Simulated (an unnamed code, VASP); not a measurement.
## Two plane-wave programs on WS2

```xyz
3
Lattice="3.1252 0.0000 0.0000 -1.5626 2.7065 0.0000 0.0000 0.0000 24.4600" Properties=species:S:1:pos:R:3 pbc="T T T"
S     0.0000    1.8043   13.6466
S     0.0000    1.8043   16.7910
W     1.5626    0.9022   15.2190
```

Alike in both runs: task single point; functional PBEsol; dispersion D4; k mesh 12 × 12 × 1; occupations gaussian, width 0.04 eV; no spin polarisation.

```csv
,VASP,unnamed code
version,VASP 6.6.1,unnamed code
potentials or method,"VASP PAW PBE potentials, release 64 (S, W_sv), cutoff 400 eV","scalar-relativistic, plane waves, PAW"
valence electrons in the cell,26,26
```

The unnamed code gave:

- gap on the k mesh at the Fermi level (eV): 1.99
- least direct gap on the mesh (eV): 2.03
- rms of the force components (eV/Å): 0.004

Q: Estimate VASP's values.

A: gap on the k mesh at the Fermi level (eV): 1.99; least direct gap on the mesh (eV): 2.03; rms of the force components (eV/Å): 0.012.

VASP's potentials were made for PBE, not for PBEsol, and the unnamed code warns of the same on its side.

Neither program's run includes spin-orbit coupling.

How long it took:

- unnamed code: 4.3 s of wall time on 2 threads of an AMD EPYC 7R43 (Zen 3), started by `dft run input.yaml --threads 2 --pin off --max-ram 5120MiB --backend cpu --events-out ev --progress --plain --runs-dir out`.

Each run was timed once on a shared host, so it is rough. A time includes anything else that the run computed. The unnamed code was a development build. These times show the scale of the cost.
